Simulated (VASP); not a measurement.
Crystal: Ba2SO.

```
O Ba S
1.0
     4.29302    0.00000    0.00000
     0.00000    4.29302    0.00000
     0.00000    0.00000    6.07753
O Ba S
1 2 1
Cartesian
  0.0000 0.0000 0.0000
  0.0000 0.0000 3.0388
  2.1465 2.1465 0.0000
  2.1465 2.1465 3.0388
```

Base run:

```yaml
Program: VASP 6.6.1
Functional: PBE
Potentials_or_basis: VASP PAW PBE potentials, release 64 (O, Ba_sv, S)
Cutoff: 600 eV
k_mesh: 4 × 4 × 4
Occupations: gaussian, width 0.01 eV
Spin: no spin polarisation
```

Its results: band gap on the k mesh 1.57 eV; pressure 1.2 GPa.

**Question.** The run is repeated on the same cell with these changes: k mesh from 4 × 4 × 4 to 2 × 2 × 2. What comes out?

**Answer.** Band gap on the k mesh 1.49 eV; pressure 2.2 GPa.

Caveats: some runs use coarse meshes; spin-orbit coupling is left out, which moves the levels of the heavy elements.

A k mesh can miss the band edges.

Cost: of two timed runs behind this (PBE single point; inputs of 4 atoms), the shorter took 14 s of wall time and the longer 68 s, on one MPI rank of Intel Xeon (Emerald Rapids) or Intel Xeon 8481C. The hosts were shared with other jobs, which can slow a run.
